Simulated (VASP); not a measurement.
# AlCu3 (Immm) in VASP: single point with r2SCAN

Aim: the single point of AlCu3 with r2SCAN.

All numbers are computed with VASP 6.6.1; they aren't measurements. Logs are shortened: lines on timing, memory, paths and dates and some standing lists are left out, and cuts for length are marked.

## 1. The cell of the first run

The structure is orthorhombic, space group Immm (No. 71). Conventional cell: a = 4.088 Å, b = 4.088 Å, c = 5.781 Å, α = 90.00°, β = 90.00°, γ = 90.00°. Within 3.2 Å of Al (site symmetry mmm) lie 14 Cu at 2.42 to 2.89 Å. Within 3.2 Å of Cu (site symmetry mmm) lie 8 Cu at 2.42 to 2.59 Å and 6 Al at 2.89 Å. Cu (site symmetry mm2) has 4 Al at 2.42 to 2.59 Å and 10 Cu at 2.42 to 3.19 Å within 3.2 Å.

## 2. Single point, r2SCAN (atoms displaced along a vibrational mode)

The input, POSCAR:

```
AlCu3
1.0
    0.0000000000      2.8906715113      2.8906715113
    2.8906715113      0.0000000000      2.8906715113
    2.8906715113      2.8906715113      0.0000000000
Al Cu
1 3
Direct
    0.0000000000      0.0000000000      0.0000000000
    0.5000000000      0.5000000000      0.5000000000
    0.2240544715      0.2759455285      0.2240544715
    0.7759455285      0.7240544715      0.7759455285
```

The input, INCAR.step1:

```
SYSTEM = AlCu3
ALGO     = Normal         ! electronic algorithm
EDIFF    = 1E-4           ! SCF threshold, eV
ENCUT    = 520            ! plane-wave cutoff, eV
GGA      = PE             ! functional
ISMEAR   = 0              ! smearing method
LASPH    = .TRUE.         ! aspherical terms in the spheres
LCHARG   = .FALSE.        ! write CHGCAR
LREAL    = .FALSE.        ! projectors in reciprocal space
LWAVE    = .TRUE.         ! write WAVECAR
NBANDS   = 26             ! bands
NELM     = 80             ! most SCF steps
PREC     = Accurate       ! precision mode
SIGMA    = 0.15           ! smearing width, eV
```

The input, INCAR.step2:

```
SYSTEM = AlCu3
ALGO     = Normal         ! electronic algorithm
EDIFF    = 1E-6           ! SCF threshold, eV
ENCUT    = 520            ! plane-wave cutoff, eV
ISIF     = 2              ! what is computed and relaxed
ISMEAR   = 0              ! smearing method
ISTART   = 1            
LASPH    = .TRUE.         ! aspherical terms in the spheres
LCHARG   = .FALSE.        ! write CHGCAR
LMIXTAU  = .TRUE.       
LREAL    = .FALSE.        ! projectors in reciprocal space
LWAVE    = .FALSE.        ! write WAVECAR
METAGGA  = R2SCAN         ! meta-GGA
NBANDS   = 26             ! bands
NELM     = 80             ! most SCF steps
PREC     = Accurate       ! precision mode
SIGMA    = 0.15           ! smearing width, eV
```

The input, KPOINTS:

```
k-points
0
G
  14 14 14
  0 0 0
```

Potentials or basis: VASP PAW PBE potentials, release 64 (Al, Cu).

On the command line:

```
$ cat potpaw_PBE.64/Al/POTCAR potpaw_PBE.64/Cu/POTCAR > POTCAR
$ cp INCAR.step1 INCAR
$ mpirun -np 1 vasp_std > vasp.out
$ cp INCAR.step2 INCAR
$ mpirun -np 1 vasp_std > vasp.out
```

OUTCAR:

```text
SYSTEM = AlCu3
   EDIFF = 1E-6
   ENCUT = 520
   ISIF = 2
   ISMEAR = 0
   ISTART = 1
   LASPH = .TRUE.
   LREAL = .FALSE.
   METAGGA = R2SCAN
   NELM = 80
   PREC = Accurate

 ion  position               nearest neighbor table
   1  0.000  0.000  0.000-   4 2.42   3 2.42   4 2.42   3 2.42   4 2.59   3 2.59   4 2.59   3 2.59
                             2 2.89   2 2.89   2 2.89   2 2.89   2 2.89   2 2.89
   2  0.500  0.500  0.500-   3 2.42   3 2.42   4 2.42   4 2.42   4 2.59   3 2.59   4 2.59   3 2.59
                             1 2.89   1 2.89   1 2.89   1 2.89   1 2.89   1 2.89
   3  0.224  0.276  0.224-   1 2.42   1 2.42   2 2.42   2 2.42   4 2.59   1 2.59   1 2.59   2 2.59
                             2 2.59
   4  0.776  0.724  0.776-   2 2.42   2 2.42   1 2.42   1 2.42   3 2.59   2 2.59   1 2.59   2 2.59
                             1 2.59

  LATTYP: Found a face centered cubic cell.
 ALAT       =     5.7813430226

  Lattice vectors:

 A1 = (   0.0000000000,   2.8906715113,   2.8906715113)
 A2 = (   2.8906715113,   0.0000000000,   2.8906715113)
 A3 = (   2.8906715113,   2.8906715113,   0.0000000000)

Analysis of symmetry for initial positions (statically):
=====================================================================
 Subroutine PRICEL returns:
 Original cell was already a primitive cell.

 Routine SETGRP: Setting up the symmetry group for a
 face centered cubic supercell.

 Subroutine GETGRP returns: Found  8 space group operations
 (whereof  8 operations were pure point group operations)
 out of a pool of 48 trial point group operations.

The static configuration has the point symmetry D_2h.

Analysis of symmetry for dynamics (positions and initial velocities):
=====================================================================
 Subroutine PRICEL returns:
 Original cell was already a primitive cell.

 Routine SETGRP: Setting up the symmetry group for a
 face centered cubic supercell.

 Subroutine GETGRP returns: Found  8 space group operations
 (whereof  8 operations were pure point group operations)
 out of a pool of 48 trial point group operations.

The dynamic configuration has the point symmetry D_2h.

 Subroutine INISYM returns: Found  8 space group operations
 (whereof  8 operations are pure point group operations),
 and found     1 'primitive' translations

----------------------------------------------------------------------------------------

                                     Primitive cell

  volume of cell :      48.3088

  direct lattice vectors                    reciprocal lattice vectors
     0.000000000  2.890671511  2.890671511    -0.172970190  0.172970190  0.172970190
     2.890671511  0.000000000  2.890671511     0.172970190 -0.172970190  0.172970190
     2.890671511  2.890671511  0.000000000     0.172970190  0.172970190 -0.172970190

  length of vectors
     4.088026856  4.088026856  4.088026856     0.299593157  0.299593157  0.299593157

  position of ions in fractional coordinates (direct lattice)
     0.000000000  0.000000000  0.000000000
     0.500000000  0.500000000  0.500000000
     0.224054471  0.275945529  0.224054471
     0.775945529  0.724054471  0.775945529

  ion indices of the primitive-cell ions
   primitive index   ion index
                 1           1
                 2           2
                 3           3
                 4           4

----------------------------------------------------------------------------------------

 KPOINTS: k-points

Automatic generation of k-mesh.
 Grid dimensions read from file:
 generate k-points for:   14   14   14

 Generating k-lattice:

  Cartesian coordinates                     Fractional coordinates (reciprocal lattice)
    -0.012355014  0.012355014  0.012355014     0.071428571  0.000000000  0.000000000
     0.012355014 -0.012355014  0.012355014     0.000000000  0.071428571  0.000000000
     0.012355014  0.012355014 -0.012355014     0.000000000  0.000000000  0.071428571

  Length of vectors
     0.021399511  0.021399511  0.021399511

  Shift w.r.t. Gamma in fractional coordinates (k-lattice)
     0.000000000  0.000000000  0.000000000

 Subroutine IBZKPT returns following result:
 ===========================================

 Found    428 irreducible k-points:

 Following reciprocal coordinates:
            Coordinates               Weight
  0.000000  0.000000  0.000000      1.000000
  0.071429  0.000000  0.000000      4.000000
  0.000000  0.071429  0.000000      4.000000
  0.142857  0.000000  0.000000      4.000000
  0.000000  0.142857  0.000000      4.000000
  0.214286  0.000000  0.000000      4.000000
[... 16 lines left out ...]
  0.000000  0.214286  0.071429      8.000000
  0.071429  0.000000  0.214286      4.000000
 [... further k-points ...]
   k-points           NKPTS =    428   k-points in BZ     NKDIM =    428   number of bands    NBANDS=     26
   number of dos      NEDOS =    301   number of ions     NIONS =      4
   total plane-waves  NPLWV =  27000
   dimension x,y,z NGX =    30 NGY =   30 NGZ =   30
   dimension x,y,z NGXF=    60 NGYF=   60 NGZF=   60
   ions per type =               1   3
   NGX,Y,Z   is equivalent  to a cutoff of  12.20, 12.20, 12.20 a.u.
   NGXF,Y,Z  is equivalent  to a cutoff of  24.40, 24.40, 24.40 a.u.
 SYSTEM =  AlCu3
   PREC   = accura    normal or accurate (medium, high low for compatibility)
   ISTART =      1    job   : 0-new  1-cont  2-samecut
   ICHARG =      0    charge: 1-file 2-atom 10-const
   ISPIN  =      1    spin polarized calculation?
   LNONCOLLINEAR =      F non collinear calculations
   LSORBIT =      F    spin-orbit coupling
   LASPH  =      T    aspherical Exc in radial PAW
   ENCUT  =  520.0 eV  38.22 Ry    6.18 a.u.   7.60  7.60  7.60*2*pi/ulx,y,z
   NELM   =     80;   NELMIN=  2; NELMDL=  0     # of ELM steps
   EDIFF  = 0.1E-05   stopping-criterion for ELM
   LREAL  =      F    real-space projection
   EDIFFG = 0.1E-04   stopping-criterion for IOM
   NSW    =      0    number of steps for IOM
   IBRION =     -1    ionic relax: 0-MD 1-quasi-New 2-CG
   NFREE  =      0    steps in history (QN), initial steepest desc. (CG)
   ISIF   =      2    stress and relaxation
   ISYM   =      2    0-nonsym 1-usesym 2-fastsym
   POTIM  = 0.5000    time-step for ionic-motion
   TEBEG  =    0.0;   TEEND  =   0.0 temperature during run
   PSTRESS=    0.0 pullay stress
   NELECT =      36.0000    total number of electrons
   NUPDOWN=      -1.0000    fix difference up-down
   EMIN   =  10.00;   EMAX   =-10.00  energy-range for DOS
   EFERMI =   0.00;   METHOD = LEGACY
   ISMEAR =     0;   SIGMA  =   0.15  broadening in eV -4-tet -1-fermi 0-gaus
   EFERMI_NEDOS =   21; number of points for ismear=-14 and -15
   IALGO  =     38    algorithm
   IMIX   =      4    mixing-type and parameters
     AMIX     =   0.40;   BMIX     =  1.00
     AMIX_MAG =   1.60;   BMIX_MAG =  1.00
  volume/ion in A,a.u.               =      12.08        81.50
  Fermi-wavevector in a.u.,A,eV,Ry     =   1.484227  2.804782 29.972670  2.202929
  Thomas-Fermi vector in A             =   2.597790
   LORBIT       =      0    0 simple, 1 ext, 2 COOP (PROOUT), +10 PAW based schemes
   METAGGA = R2SCAN    functional components
   LHFCALC =     F    Hartree Fock is set to
   AEXX    =    0.0000 exact exchange contribution
   IVDW    =     0    specifies the selected vdW correction
   LEPSILON=     F    determine dielectric tensor
   LRPA    =     F    only Hartree local field effects (RPA)
 non-spin polarized calculation
 Gauss-broadening in eV      SIGMA  =   0.15
  energy-cutoff  :      520.00
  volume of cell :       48.31
 maximum number of plane-waves:      1317
   NGX = 15   NGY = 15   NGZ = 15

 number of electron      35.9999991 magnetization

 Free energy of the ion-electron system (eV)
  ---------------------------------------------------
  ext. energy  EPLUGINS =         0.00000000
  ---------------------------------------------------
  free energy    TOTEN  =       -39.80529171 eV

  energy without entropy =      -39.79419718  energy(sigma->0) =      -39.79974445

 E-fermi :   8.5199     XC(G=0): -13.3238

 val. band max:        8.5058550426   @ k =   0.0714  -0.3571  -0.1429
 cond. band min:       8.5279988869   @ k =   0.1429   0.0000  -0.3571
 fundamental gap:      0.0221438443
 Fermi energy:         8.5198633615

 k-point     1 :       0.0000    0.0000    0.0000
  band No.  band energies     occupation
      1      -2.5973      2.00000
      2       3.5546      2.00000
      3       3.5646      2.00000
      4       3.5667      2.00000
      5       3.6996      2.00000
      6       3.7008      2.00000
[... 18 lines left out ...]
     25      15.5246      0.00000
     26      16.0060      0.00000

 k-point     2 :       0.0714    0.0000    0.0000
  band No.  band energies     occupation
      1      -2.5234      2.00000
      2       3.5138      2.00000
      3       3.5249      2.00000
      4       3.6477      2.00000
      5       3.6671      2.00000
      6       3.7555      2.00000
[... 18 lines left out ...]
     25      15.7080      0.00000
     26      15.9188      0.00000

 k-point     3 :       0.0000    0.0714    0.0000
  band No.  band energies     occupation
      1      -2.5232      2.00000
      2       3.5328      2.00000
      3       3.5409      2.00000
      4       3.5622      2.00000
      5       3.7257      2.00000
      6       3.7578      2.00000
[... 18 lines left out ...]
     25      15.4522      0.00000
     26      15.8418      0.00000

 k-point     4 :       0.1429    0.0000    0.0000
  band No.  band energies     occupation
      1      -2.3031      2.00000
      2       3.4826      2.00000
      3       3.4946      2.00000
      4       3.5843      2.00000
      5       3.7533      2.00000
      6       3.8631      2.00000
[... 18 lines left out ...]
     25      15.3248      0.00000
     26      16.1262      0.00000
[... 496 lines left out ...]
      1      -2.0123      2.00000
      2       3.2832      2.00000
      3       3.5525      2.00000
      4       3.6417      2.00000
      5       3.8468      2.00000
      6       3.9329      2.00000
[... 18 lines left out ...]
     25      16.4202      0.00000
     26      16.9847      0.00000

 k-point    23 :       0.0000    0.2143    0.0714
  band No.  band energies     occupation
      1      -2.0099      2.00000
      2       3.2715      2.00000
      3       3.5601      2.00000
      4       3.6151      2.00000
      5       3.8675      2.00000
      6       3.9874      2.00000
[... 18 lines left out ...]
     25      16.2246      0.00000
     26      16.9916      0.00000

 k-point    24 :       0.0714    0.0000    0.2143
  band No.  band energies     occupation
      1      -2.0119      2.00000
      2       3.3487      2.00000
      3       3.5687      2.00000
      4       3.5783      2.00000
      5       3.8205      2.00000
      6       3.9624      2.00000
[... 18 lines left out ...]
     25      16.3762      0.00000
     26      17.0647      0.00000

 [... further k-points ...]
[... 5 lines left out ...]
  --------------------------------------------------------------------------------------
  -------------------------------------------------------------------------------------
  Total        0.6932712      0.7870333      0.6932712      0.0000000      0.0000000     -0.0047145
  in kB       22.9925708     26.1022209     22.9925708      0.0000000      0.0000000     -0.1563569
  external PRESSURE =      24.0291208 kB  Pullay stress =       0.0000000 kB

 VOLUME and BASIS-vectors are now :
 -----------------------------------------------------------------------------
  energy-cutoff  :      520.00
  volume of cell :       48.31
      direct lattice vectors                 reciprocal lattice vectors
     0.000000000  2.890671511  2.890671511    -0.172970190  0.172970190  0.172970190
     2.890671511  0.000000000  2.890671511     0.172970190 -0.172970190  0.172970190
     2.890671511  2.890671511  0.000000000     0.172970190  0.172970190 -0.172970190

 POSITION                                       TOTAL-FORCE (eV/Angst)
 -----------------------------------------------------------------------------------
      0.00000      0.00000      0.00000         0.000000     -0.000000      0.000000
      2.89067      2.89067      2.89067        -0.000000     -0.000000     -0.000000
      1.44534      1.29534      1.44534         0.000000      1.068594      0.000000
      4.33601      4.48601      4.33601        -0.000000     -1.068594     -0.000000
 -----------------------------------------------------------------------------------
    total drift:                                0.000000     -0.000000      0.000000

  FREE ENERGIE OF THE ION-ELECTRON SYSTEM (eV)
  ---------------------------------------------------
  free  energy   TOTEN  =       -39.8052917083 eV

  energy  without entropy=      -39.7941971840  energy(sigma->0) =      -39.79974445
```

Wall time 18 min (1 thread of Intel Xeon 6975P-C (Granite Rapids), shared host); peak memory 0.52 GiB.

Results:

```yaml
Free_energy: -39.8053 eV
Pressure: 2.4 GPa
Largest_force: 1.069 eV/Å
Band_gap_on_the_k_mesh: zero (bands 18 and 19 overlap by 6.08 eV)
```

Forces on the atoms (eV/Å):
```
Al   0.000  0.000  0.000
Cu   0.000  0.000  0.000
Cu   0.000  1.069  0.000
Cu   0.000 -1.069  0.000
```

Stress tensor (GPa, compression positive):
```
 2.30  0.00 -0.02
 0.00  2.61  0.00
-0.02  0.00  2.30
```

Caveat: the cell differs from its parent crystal (atoms displaced along a vibrational mode); the PAW data sets were made with another functional, which shifts forces and pressure a little.

The gap in the log of VASP goes by the Fermi energy; the results here count the filled bands.